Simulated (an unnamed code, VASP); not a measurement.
# InSb in VASP and in the unnamed code

POSCAR

```
InSb
1.0
   -0.0364404643      3.2758676834      3.2758676834
    3.2758676834     -0.0364404643      3.2758676834
    3.2758676834      3.2758676834     -0.0364404643
In Sb
1 1
Direct
   -0.0009524052     -0.0009524052     -0.0009524052
    0.2509524052      0.2509524052      0.2509524052
```

File INCAR.step1:

```
PREC     = Accurate       # precision mode
ENCUT    = 520            # plane-wave cutoff, eV
EDIFF    = 1E-5           # SCF threshold, eV
ISMEAR   = -1             # smearing method
SIGMA    = 0.02           # smearing width, eV
LREAL    = False          # projectors in reciprocal space
LASPH    = True           # aspherical terms in the spheres
NELM     = 100            # most SCF steps
ALGO     = Normal         # electronic algorithm
ISIF     = 2              # what is computed and relaxed
LWAVE    = True           # write WAVECAR
LCHARG   = False          # write CHGCAR
GGA      = PE             # functional
NBANDS   = 16             # bands
```

Contents of INCAR.step2:

```
PREC     = Accurate       # precision mode
ENCUT    = 520            # plane-wave cutoff, eV
EDIFF    = 1E-7           # SCF threshold, eV
ISMEAR   = -1             # smearing method
SIGMA    = 0.02           # smearing width, eV
LREAL    = False          # projectors in reciprocal space
LASPH    = True           # aspherical terms in the spheres
NELM     = 100            # most SCF steps
ALGO     = Normal         # electronic algorithm
ISIF     = 2              # what is computed and relaxed
LWAVE    = False          # write WAVECAR
LCHARG   = False          # write CHGCAR
GGA      = PE             # functional
LHFCALC  = True           # exact exchange
HFSCREEN = 0.2079         # screening, 1/A
PRECFOCK = Normal       
ISTART   = 1            
NBANDS   = 16             # bands
```

Contents of KPOINTS:

```
regular mesh
0
Gamma
  4 4 4
```

Input for the unnamed code:

```yaml
crystal:
  lattice:
    - [-0.0364404643, 3.2758676834, 3.2758676834]
    - [3.2758676834, -0.0364404643, 3.2758676834]
    - [3.2758676834, 3.2758676834, -0.0364404643]
  atoms:
    - { symbol: In, position: [-0.0009524052, -0.0009524052, -0.0009524052] }
    - { symbol: Sb, position: [0.2509524052, 0.2509524052, 0.2509524052] }
kpoints:
  mp_grid: { grid: [4, 4, 4] }
  band_path:
    path:
      - [0.0, 0.0, 0.0]
      - [-0.5, -0.5, 0.0]
      - [-0.375, -0.375, 0.25]
      - [-0.375, 0.0, 0.375]
      - [0.0, 0.0, 0.5]
      - [-0.5, -0.25, 0.25]
      - [-0.015625, 0.0, 0.015625]
    npoints: 1
hamiltonian:
  xc: hse06
scf:
  occupations: { method: fermi_dirac, width: 0.02 }
  n_extra_bands: 4
output:
  forces: true
  stress: true
  eigenvalues: true
  write_density: true
  write_potential: true
  elf: true
  volumetric_format: npy
```

Change from the starting cell: epitaxial_111 strain +1.0%.

Alike in both runs: task single point; functional HSE06; k mesh 4 × 4 × 4; occupations fermi-dirac, width 0.02 eV; no spin polarisation.

|  | VASP | unnamed code |
| --- | --- | --- |
| version | VASP 6.6.1 | unnamed code |
| potentials or method | VASP PAW PBE potentials, release 64 (In_d, Sb) | plane waves, PAW |
| plane-wave cutoff (eV) | 520 | 420 |
| valence electrons in the cell | 18 | 28 |

The unnamed code gave:

- pressure (GPa): -0.6
- traceless stress, the component that is largest in VASP (GPa): 0.23
- rms of the force components (eV/Å): 0.008

Question: What did VASP give for the same quantities?

Answer: Pressure (GPa): -1.1; traceless stress, the component that is largest in VASP (GPa): 0.24; rms of the force components (eV/Å): 0.011.

Atom by atom the forces differ by 0.003 eV/Å (rms over components). VASP's potentials hold 18 valence electrons a cell and the unnamed code's 28, so a difference there can come from the potentials and not from the codes. The unnamed code's warnings: stress exchange threshold loose, stress scf threshold loose.

Spin-orbit coupling is off throughout.

Cost of the runs:

|  | VASP | unnamed code |
| --- | --- | --- |
| wall time | not given | 17 s |
| run on | 1 core | 2 threads |
| processor | Intel Xeon 8259CL | AMD EPYC 7R13 (Zen 3) |
| GPUs | none | 1 NVIDIA H100 GPU |
| launch command | `mpirun -np 1 vasp_std > vasp.out` | not recorded |

Each run was timed once on a shared host, so it is rough. A run may also have computed things that aren't shown. The unnamed code was a development build.
